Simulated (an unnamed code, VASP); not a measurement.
One calculation of CF4, two programs

```
C F
1.0
     8.17330    0.00000    0.00000
     0.00000    8.17330    0.00000
     0.00000    0.00000    8.17330
C F
6 24
Cartesian
  6.5445 8.1994 0.7283
  2.5298 6.1585 0.8380
  0.7845 6.3549 5.0621
  5.5050 3.7136 6.3418
  1.2792 2.5974 3.1902
  5.0503 7.9975 4.5769
  5.2626 8.2726 0.3489
  6.8506 6.9314 1.0323
  7.3355 8.6228 -0.2684
  6.7286 8.9756 1.7993
  2.5476 7.0300 1.8565
  2.6353 6.8283 -0.3201
  3.5568 5.3065 0.9518
  1.3804 5.4752 0.8604
  -0.0713 6.2177 6.0798
  0.1370 6.1627 3.9079
  1.3078 7.5825 5.0798
  1.7626 5.4508 5.1794
  5.8929 4.4781 7.3667
  5.0028 2.5658 6.8108
  4.5683 4.3518 5.6343
  6.5552 3.4524 5.5561
  0.1909 3.2414 2.7506
  1.1397 2.3257 4.4937
  1.4299 1.4590 2.5094
  2.3606 3.3665 3.0086
  5.1371 7.0254 3.6661
  4.2311 8.9590 4.1264
  4.5681 7.4963 5.7222
  6.2690 8.5150 4.7966
```

Alike in both runs: functional PBE; dispersion D3(BJ); k mesh 1 × 1 × 1; occupations fermi-dirac, width 0.05 eV; no spin polarisation.

The unnamed code relaxed the structure, and its values are those at the end. VASP's run is a single point on that final structure, the one shown.

|  | VASP | unnamed code |
| --- | --- | --- |
| version | VASP 6.6.1 | unnamed code |
| potentials or method | VASP PAW PBE potentials, release 64 (C, F) | scalar-relativistic, plane waves, PAW |
| plane-wave cutoff (eV) | 520 | 420 |
| valence electrons in the cell | 192 | 192 |

```csv
,VASP,unnamed code,unnamed code less VASP
rms of the force components (eV/Å),0.180,0.077,-0.1027
```

One of these differences is far larger than is usual between the two programs; its cause wasn't traced.

Run times:

|  | unnamed code | VASP |
| --- | --- | --- |
| wall time | 13 s | not given |
| run on | 1 thread | 1 core |
| processor | AMD EPYC 9R45 (Zen 5) | Intel Xeon Platinum 8259CL (Skylake/Cascade Lake) |
| launch command | `dft run input.yaml --threads 1 --pin off --max-ram 3072MiB --backend cpu --events-out ev --progress --plain --runs-dir out` | `mpirun -np 1 vasp_gam > vasp.out` |

Each run was timed once on a host shared with other jobs, which can slow it. The unnamed code's time covers its whole relaxation, of 10 steps. The unnamed code was a development build. These times show the scale of the cost.
